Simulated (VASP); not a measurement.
# Hf7SiO15 (a cell with a defect) in VASP: further runs

Runs on Hf7SiO15 (a cell with a defect). Level: PBE. Tasks: single point.

Program: VASP 6.6.1. These are calculated values, not measurements. Logs are shortened: lines on timing, memory, paths and dates and some standing lists are left out, and cuts for length are marked.

### Step 1. The cell of the first run

The cell holds a defect, 23 atoms: a = 7.328 Å, b = 7.328 Å, c = 7.328 Å, α = 121.07°, β = 121.07°, γ = 88.16°.

### Step 2. Single point, PBE

INCAR reads:

```
SYSTEM = Hf7SiO15
ALGO = Normal
EDIFF = 1E-6
ENCUT = 520
GGA = PE
GGA_COMPAT = .False.
ISIF = 2
ISMEAR = -1
LASPH = .True.
LCHARG = .False.
LREAL = .False.
LWAVE = .False.
NBANDS = 99
NELECT = 162.0
NELM = 120
PREC = Accurate
SIGMA = 0.01
```

KPOINTS reads:

```
k-points
0
Gamma
  1 1 1
  0 0 0
```

POSCAR reads:

```
Hf7SiO15
1.0
   -3.6047748000      3.6047748000      5.2647067900
    3.6047748000     -3.6047748000      5.2647067900
    3.6047748000      3.6047748000     -5.2647067900
Hf Si O
7 1 15
Direct
   -0.0070766419     -0.0087976779      0.4740161240
   -0.0250258677      0.4878673199     -0.0394115157
    0.4619020779      0.0193598390      0.0235124464
   -0.0297995039     -0.0273938635     -0.0508193092
    0.0094953863      0.5004372957      0.4805673772
    0.4916566315      0.0076385519      0.5073263069
    0.4969737960      0.4992818341     -0.0421828600
    0.4862818005      0.5013879860      0.4784701669
    0.1569057796      0.3505083413      0.8048091351
    0.1453823168      0.8267225114      0.2952464936
    0.5955037598      0.7779585277      0.6267913273
    0.4575869090      0.1562915688      0.8023585549
    0.5706217591      0.3715164933      0.2835956082
    0.9072897502      0.1439839950      0.2514325376
    0.9486351471      0.6386963611      0.7788021280
    0.2056633058      0.4376264670      0.3008354767
    0.1205327088      0.9211286100      0.7433298367
    0.5989629989      0.4246484038      0.7028452403
    0.6489007698      0.8901533563      0.2709871327
    0.3193183857      0.0478828744      0.2097196397
    0.3412842610      0.6533636551      0.7855574542
    0.8403618681      0.1543758901      0.7982972413
    0.8402519321      0.5778178056      0.2200914770
```

Potentials or basis: VASP PAW PBE potentials, release 64 (Hf_pv, Si, O).

On the command line:

```sh
$ cat potpaw_PBE.64/Hf_pv/POTCAR potpaw_PBE.64/Si/POTCAR potpaw_PBE.64/O/POTCAR > POTCAR
$ mpirun -np 1 vasp_gam > vasp.out
```

OUTCAR:

```text
SYSTEM = Hf7SiO15
   EDIFF = 1E-6
   ENCUT = 520
   GGA = PE
   ISIF = 2
   ISMEAR = -1
   LASPH = .True.
   LREAL = .False.
   NELECT = 162.0
   NELM = 120
   PREC = Accurate

 ion  position               nearest neighbor table
   1  0.993  0.991  0.474-  17 2.04  10 2.05  19 2.06   9 2.21  14 2.26  23 2.48  12 2.77  22 2.84
                             6 3.54   3 3.60   2 3.60   2 3.61   7 3.62   5 3.62   4 3.64   3 3.67
   2  0.975  0.488  0.961-  15 2.07  22 2.07   9 2.10  10 2.12  18 2.28  23 2.37  16 2.40   7 3.49
                             6 3.54   4 3.59   1 3.60   1 3.61   5 3.64   5 3.70   4 3.73   6 3.80
   3  0.462  0.019  0.024-  20 2.04  17 2.07  13 2.10  21 2.18  19 2.28  12 2.29  14 2.70   8 3.30
                             4 3.36   6 3.48   5 3.59   1 3.60   7 3.60   1 3.67   5 3.82   7 3.82
   4  0.970  0.973  0.949-  15 2.06  22 2.06  20 2.11  17 2.18  14 2.20  11 2.29  16 2.82   3 3.36
                             6 3.45   8 3.50   5 3.54   2 3.59   1 3.64   5 3.68   1 3.69   2 3.73
   5  0.009  0.500  0.481-  23 2.03  21 2.04  14 2.12  15 2.17  16 2.30  17 2.51  13 2.70   9 2.83
                             7 3.48   8 3.50   4 3.54   3 3.59   1 3.62   2 3.64   4 3.68   2 3.70
   6  0.492  0.008  0.507-  12 2.01  20 2.06  22 2.10  10 2.15  11 2.22  19 2.35  18 2.55   7 3.39
                             4 3.45   3 3.48   1 3.54   2 3.54   4 3.77   2 3.80   1 3.80   7 3.84
   7  0.497  0.499  0.958-  21 2.02  23 2.08  12 2.11   9 2.16  18 2.17  19 2.34  13 2.80   6 3.39
                             8 3.48   5 3.48   2 3.49   3 3.60   1 3.62   1 3.72   5 3.73   3 3.82
   8  0.486  0.501  0.478-  13 1.67  16 1.68  11 1.69  18 1.80   3 3.30   7 3.48   5 3.50   4 3.50

   9  0.157  0.351  0.805-   2 2.10   7 2.16   1 2.21   5 2.83
  10  0.145  0.827  0.295-   1 2.05   2 2.12   6 2.15
  11  0.596  0.778  0.627-   8 1.69   6 2.22   4 2.29
  12  0.458  0.156  0.802-   6 2.01   7 2.11   3 2.29   1 2.77
  13  0.571  0.372  0.284-   8 1.67   3 2.10   5 2.70   7 2.80
  14  0.907  0.144  0.251-   5 2.12   4 2.20   1 2.26   3 2.70
  15  0.949  0.639  0.779-   4 2.06   2 2.07   5 2.17
  16  0.206  0.438  0.301-   8 1.68   5 2.30   2 2.40   4 2.82
  17  0.121  0.921  0.743-   1 2.04   3 2.07   4 2.18   5 2.51
  18  0.599  0.425  0.703-   8 1.80   7 2.17   2 2.28   6 2.55
  19  0.649  0.890  0.271-   1 2.06   3 2.28   7 2.34   6 2.35
  20  0.319  0.048  0.210-   3 2.04   6 2.06   4 2.11
  21  0.341  0.653  0.786-   7 2.02   5 2.04   3 2.18
  22  0.840  0.154  0.798-   4 2.06   2 2.07   6 2.10   1 2.84
  23  0.840  0.578  0.220-   5 2.03   7 2.08   2 2.37   1 2.48

  LATTYP: Found a body centered tetragonal cell.
 ALAT       =     7.2095496000
 C/A-ratio  =     1.4604814675

  Lattice vectors:

 A1 = (  -3.6047748000,   3.6047748000,   5.2647067900)
 A2 = (   3.6047748000,  -3.6047748000,   5.2647067900)
 A3 = (   3.6047748000,   3.6047748000,  -5.2647067900)

Analysis of symmetry for initial positions (statically):
=====================================================================
 Subroutine PRICEL returns:
 Original cell was already a primitive cell.

 Routine SETGRP: Setting up the symmetry group for a
 body centered tetragonal supercell.

 Subroutine GETGRP returns: Found  1 space group operations
 (whereof  1 operations were pure point group operations)
 out of a pool of 16 trial point group operations.

The static configuration has the point symmetry C_1 .

Analysis of symmetry for dynamics (positions and initial velocities):
=====================================================================
 Subroutine PRICEL returns:
 Original cell was already a primitive cell.

 Routine SETGRP: Setting up the symmetry group for a
 body centered tetragonal supercell.

 Subroutine GETGRP returns: Found  1 space group operations
 (whereof  1 operations were pure point group operations)
 out of a pool of 16 trial point group operations.

The dynamic configuration has the point symmetry C_1 .

 Subroutine INISYM returns: Found  1 space group operations
 (whereof  1 operations are pure point group operations),
 and found     1 'primitive' translations

----------------------------------------------------------------------------------------

                                     Primitive cell

  volume of cell :     273.6469

  direct lattice vectors                    reciprocal lattice vectors
    -3.604774800  3.604774800  5.264706790     0.000000000  0.138704920  0.094972051
     3.604774800 -3.604774800  5.264706790     0.138704920  0.000000000  0.094972051
     3.604774800  3.604774800 -5.264706790     0.138704920  0.138704920  0.000000000

  length of vectors
     7.328433687  7.328433687  7.328433687     0.168103377  0.168103377  0.196158379

  position of ions in fractional coordinates (direct lattice)
     0.992923358  0.991202322  0.474016124
     0.974974132  0.487867320  0.960588484
     0.461902078  0.019359839  0.023512446
     0.970200496  0.972606136  0.949180691
     0.009495386  0.500437296  0.480567377
     0.491656631  0.007638552  0.507326307
[... 15 lines left out ...]
     0.840361868  0.154375890  0.798297241
     0.840251932  0.577817806  0.220091477

  ion indices of the primitive-cell ions
   primitive index   ion index
                 1           1
                 2           2
                 3           3
                 4           4
                 5           5
                 6           6
[... 15 lines left out ...]
                22          22
                23          23

----------------------------------------------------------------------------------------

 KPOINTS: k-points

Automatic generation of k-mesh.
 Grid dimensions read from file:
 generate k-points for:    1    1    1

 Generating k-lattice:

  Cartesian coordinates                     Fractional coordinates (reciprocal lattice)
     0.000000000  0.138704920  0.094972051     1.000000000 -0.000000000  0.000000000
     0.138704920  0.000000000  0.094972051    -0.000000000  1.000000000  0.000000000
     0.138704920  0.138704920  0.000000000     0.000000000  0.000000000  1.000000000

  Length of vectors
     0.168103377  0.168103377  0.196158379

  Shift w.r.t. Gamma in fractional coordinates (k-lattice)
     0.000000000  0.000000000  0.000000000

 Subroutine IBZKPT returns following result:
 ===========================================

 Found      1 irreducible k-points:

 Following reciprocal coordinates:
            Coordinates               Weight
  0.000000  0.000000  0.000000      1.000000
   k-points           NKPTS =      1   k-points in BZ     NKDIM =      1   number of bands    NBANDS=     99
   number of dos      NEDOS =    301   number of ions     NIONS =     23
   total plane-waves  NPLWV = 175616
   dimension x,y,z NGX =    56 NGY =   56 NGZ =   56
   dimension x,y,z NGXF=   112 NGYF=  112 NGZF=  112
   ions per type =               7   1  15
   NGX,Y,Z   is equivalent  to a cutoff of  12.70, 12.70, 12.70 a.u.
   NGXF,Y,Z  is equivalent  to a cutoff of  25.41, 25.41, 25.41 a.u.
 SYSTEM =  Hf7SiO15
   PREC   = accura    normal or accurate (medium, high low for compatibility)
   ISTART =      0    job   : 0-new  1-cont  2-samecut
   ICHARG =      2    charge: 1-file 2-atom 10-const
   ISPIN  =      1    spin polarized calculation?
   LNONCOLLINEAR =      F non collinear calculations
   LSORBIT =      F    spin-orbit coupling
   LASPH  =      T    aspherical Exc in radial PAW
   ENCUT  =  520.0 eV  38.22 Ry    6.18 a.u.  13.63 13.63 13.63*2*pi/ulx,y,z
   NELM   =    120;   NELMIN=  2; NELMDL= -5     # of ELM steps
   EDIFF  = 0.1E-05   stopping-criterion for ELM
   LREAL  =      F    real-space projection
   EDIFFG = 0.1E-04   stopping-criterion for IOM
   NSW    =      0    number of steps for IOM
   IBRION =     -1    ionic relax: 0-MD 1-quasi-New 2-CG
   NFREE  =      0    steps in history (QN), initial steepest desc. (CG)
   ISIF   =      2    stress and relaxation
   ISYM   =      2    0-nonsym 1-usesym 2-fastsym
   POTIM  = 0.5000    time-step for ionic-motion
   TEBEG  =    0.0;   TEEND  =   0.0 temperature during run
   PSTRESS=    0.0 pullay stress
   NELECT =     162.0000    total number of electrons
   NUPDOWN=      -1.0000    fix difference up-down
   EMIN   =  10.00;   EMAX   =-10.00  energy-range for DOS
   EFERMI =   0.00;   METHOD = LEGACY
   ISMEAR =    -1;   SIGMA  =   0.01  broadening in eV -4-tet -1-fermi 0-gaus
   EFERMI_NEDOS =   21; number of points for ismear=-14 and -15
   IALGO  =     38    algorithm
   IMIX   =      4    mixing-type and parameters
     AMIX     =   0.40;   BMIX     =  1.00
     AMIX_MAG =   1.60;   BMIX_MAG =  1.00
  volume/ion in A,a.u.               =      11.90        80.29
  Fermi-wavevector in a.u.,A,eV,Ry     =   1.374621  2.597657 25.709341  1.889583
  Thomas-Fermi vector in A             =   2.500031
   LORBIT       =      0    0 simple, 1 ext, 2 COOP (PROOUT), +10 PAW based schemes
   GGA     = PE    functional components
   LHFCALC =     F    Hartree Fock is set to
   AEXX    =    0.0000 exact exchange contribution
   IVDW    =     0    specifies the selected vdW correction
   LEPSILON=     F    determine dielectric tensor
   LRPA    =     F    only Hartree local field effects (RPA)
 non-spin polarized calculation
  energy-cutoff  :      520.00
  volume of cell :      273.65
 maximum number of plane-waves:      3684
 NGX is ok and might be reduce to    54
   NGX = 27   NGY = 27   NGZ = 27

 number of electron     162.0000004 magnetization

 Free energy of the ion-electron system (eV)
  ---------------------------------------------------
  ext. energy  EPLUGINS =         0.00000000
  ---------------------------------------------------
  free energy    TOTEN  =      -234.69063237 eV

  energy without entropy =     -234.69063237  energy(sigma->0) =     -234.69063237

 E-fermi :   3.3876     XC(G=0): -11.0979

 val. band max:        3.1480546143   @ k =   0.0000   0.0000   0.0000
 cond. band min:       6.6596835907   @ k =   0.0000   0.0000   0.0000
 fundamental gap:      3.5116289764
 Fermi energy:         3.3875902091

 k-point     1 :       0.0000    0.0000    0.0000
  band No.  band energies     occupation
      1     -26.6807      2.00000
      2     -26.6463      2.00000
      3     -26.6133      2.00000
      4     -26.5988      2.00000
      5     -26.5688      2.00000
      6     -26.5497      2.00000
[... 85 lines left out ...]
     92       8.6105      0.00000
     93       8.7449      0.00000
 [bands above 93 left out]

------------------------ aborting loop because EDIFF is reached ----------------------------------------

  FORCE on cell =-STRESS in cart. coord.  units (eV):
  Direction    XX          YY          ZZ          XY          YZ          ZX
  --------------------------------------------------------------------------------------
  -------------------------------------------------------------------------------------
  Total      -24.0160587    -24.4200371    -31.9143331     -0.5996030      3.0342135     -1.0610146
  in kB     -140.6118306   -142.9770870   -186.8555059     -3.5106207     17.7650431     -6.2121438
  external PRESSURE =    -156.8148078 kB  Pullay stress =       0.0000000 kB

 VOLUME and BASIS-vectors are now :
 -----------------------------------------------------------------------------
  energy-cutoff  :      520.00
  volume of cell :      273.65
      direct lattice vectors                 reciprocal lattice vectors
    -3.604774800  3.604774800  5.264706790     0.000000000  0.138704920  0.094972051
     3.604774800 -3.604774800  5.264706790     0.138704920  0.000000000  0.094972051
     3.604774800  3.604774800 -5.264706790     0.138704920  0.138704920  0.000000000

 POSITION                                       TOTAL-FORCE (eV/Angst)
 -----------------------------------------------------------------------------------
      1.70252      1.71493      7.95028        -0.024647      0.057936     -0.041420
      1.70679      5.21862      2.64421        -0.035378     -0.028035      0.002646
     -1.51051      1.68002      2.40992         0.094145     -0.105588     -0.155324
      3.43025      3.41291      5.23115        -0.098588     -0.014745      0.088484
      3.50207     -0.03740      0.15460         0.030677      0.025886      0.097949
      0.08402      3.57357     -0.04228         0.074983      0.031359     -0.016964
[... 15 lines left out ...]
      0.40486      5.35051      1.03420         0.014948     -0.015818     -0.021390
     -0.15264      1.73940      6.30700        -0.012365     -0.007348     -0.050837
 -----------------------------------------------------------------------------------
    total drift:                                0.000106      0.000317      0.000895

  FREE ENERGIE OF THE ION-ELECTRON SYSTEM (eV)
  ---------------------------------------------------
  free  energy   TOTEN  =      -234.6906323710 eV

  energy  without entropy=     -234.6906323710  energy(sigma->0) =     -234.69063237
```

It took 82 s on 1 thread of Intel Xeon 8481C, shared host; peak memory 0.41 GiB.

What came out:

```yaml
Free_energy: -234.6906 eV
Largest_force: 0.210 eV/Å
```

Forces in eV/Å, atoms in the order of the input:
```
Hf  -0.025  0.058 -0.041
Hf  -0.035 -0.028  0.003
Hf   0.094 -0.106 -0.155
Hf  -0.099 -0.015  0.088
Hf   0.031  0.026  0.098
Hf   0.075  0.031 -0.017
Hf  -0.094 -0.024  0.080
Si   0.017  0.039 -0.025
O    0.021 -0.012 -0.008
O    0.023 -0.009 -0.010
O    0.094 -0.010  0.158
O   -0.028 -0.045  0.065
O   -0.192  0.003 -0.018
O    0.005  0.035  0.025
O    0.037  0.038  0.004
O    0.048 -0.130 -0.089
O    0.026  0.013  0.021
O    0.053  0.120 -0.079
O    0.000  0.008  0.044
O   -0.072  0.017  0.002
O    0.018  0.014 -0.074
O    0.015 -0.016 -0.021
O   -0.012 -0.007 -0.051
```

Levels at points of the mesh, in eV from the Fermi level:
| k point | band 79 | band 80 | band 81 | band 82 | band 83 | band 84 |
| --- | --- | --- | --- | --- | --- | --- |
| (0.00, 0.00, 0.00) | -0.60 | -0.29 | -0.24 | 3.27 | 4.00 | 4.24 |

Caveat: the k points lie up to 1.06 Å⁻¹ apart, too coarse for converged energies, forces and pressures; the cell carries a net charge on a neutralising background, which shifts energy and pressure; the cell is charged against a uniform background, so pressure and absolute levels hang on convention; spin-orbit coupling is left out, which moves the levels of the heavy elements.

### Step 3. Single point, PBE

INCAR reads:

```
SYSTEM = Hf7SiO15
PREC = Accurate ; ENCUT = 520
EDIFF = 1E-6 ; ISMEAR = -1
SIGMA = 0.01 ; LREAL = .False.
LASPH = .True. ; NELM = 120
ALGO = Normal ; ISIF = 2
LWAVE = .False. ; LCHARG = .False.
GGA = PE ; NBANDS = 99
GGA_COMPAT = .False.
```

KPOINTS reads:

```
Automatic mesh
0
Gamma
  1 1 1
  0 0 0
```

POSCAR reads:

```
Hf7SiO15
1.0
   -3.6047748000      3.6047748000      5.2647067900
    3.6047748000     -3.6047748000      5.2647067900
    3.6047748000      3.6047748000     -5.2647067900
Hf Si O
7 1 15
Direct
   -0.0274161610     -0.0248795255      0.4855340755
    0.0165543955      0.4895650812     -0.0287363305
    0.5045510647     -0.0346371254     -0.0488441053
    0.0063452032     -0.0032447163     -0.0197142690
    0.0065830470      0.4727020401      0.4808946734
    0.4868595474     -0.0397041370      0.4713202889
    0.4932281529      0.4865717038     -0.0388118559
    0.4995809196      0.4759808323      0.4838490882
    0.1083709211      0.3171641306      0.6994923788
    0.1062884847      0.8086881187      0.3022539716
    0.5812279656      0.7838375710      0.6778240349
    0.4841807191      0.1644889036      0.8132413709
    0.3609149112      0.6344799894      0.1720816235
    0.8580611744      0.1344482874      0.1904908179
    0.9779226584      0.6676618066      0.8033709901
    0.1803798705      0.4261594404      0.2874820363
    0.1815945885      0.9872614224      0.8212961043
    0.6562148104      0.4819180693      0.7832124492
    0.6392901126      0.9330868291      0.2628291787
    0.3099765575      0.1077478357      0.3101605681
    0.3366464829      0.6407486976      0.7736558189
    0.8449699199      0.1299270551      0.7593149786
    0.8011207796      0.6105800279      0.3111213771
```

Potentials or basis: VASP PAW PBE potentials, release 64 (Hf_pv, Si, O).

On the command line:

```sh
$ cat potpaw_PBE.64/Hf_pv/POTCAR potpaw_PBE.64/Si/POTCAR potpaw_PBE.64/O/POTCAR > POTCAR
$ mpirun -np 1 vasp_gam > vasp.out
```

Run time: 74 s. Hardware: 1 thread of Intel Xeon 8481C, shared host; peak memory 0.41 GiB.

Results (log left out):

```
Free energy   : -223.4705 eV
Pressure      : -1.5 GPa
Largest force : 0.174 eV/Å
```

Forces in eV/Å, atoms in the order of the input:
```
Hf   0.043  0.030 -0.029
Hf   0.019  0.030  0.170
Hf  -0.094 -0.006 -0.018
Hf  -0.033  0.043  0.076
Hf   0.030  0.082  0.010
Hf  -0.030 -0.030 -0.025
Hf   0.050 -0.041  0.014
Si  -0.039 -0.004  0.006
O    0.006 -0.023 -0.041
O   -0.004 -0.028 -0.052
O    0.161 -0.036  0.054
O    0.001  0.007  0.010
O    0.008 -0.047  0.033
O    0.010 -0.041  0.038
O    0.010  0.026  0.014
O    0.013 -0.111 -0.068
O   -0.016 -0.016 -0.011
O    0.043  0.122 -0.077
O   -0.019  0.023  0.041
O   -0.088  0.000 -0.087
O    0.016  0.004 -0.028
O   -0.029  0.017 -0.024
O   -0.057 -0.003 -0.009
```

Stress tensor (GPa, compression positive):
```
-2.03  0.19  0.59
 0.19 -2.69 -0.43
 0.59 -0.43  0.25
```

Levels at points of the mesh, in eV from the Fermi level:
```tsv
k point	band 80	band 81	band 82	band 83	band 84	band 85
(0.00, 0.00, 0.00)	-1.74	-1.55	-0.33	2.52	2.82	2.91
```

Caveat: the k points lie up to 1.06 Å⁻¹ apart, too coarse for converged energies, forces and pressures; spin-orbit coupling is left out, which moves the levels of the heavy elements.

[end of part 1 of 2]
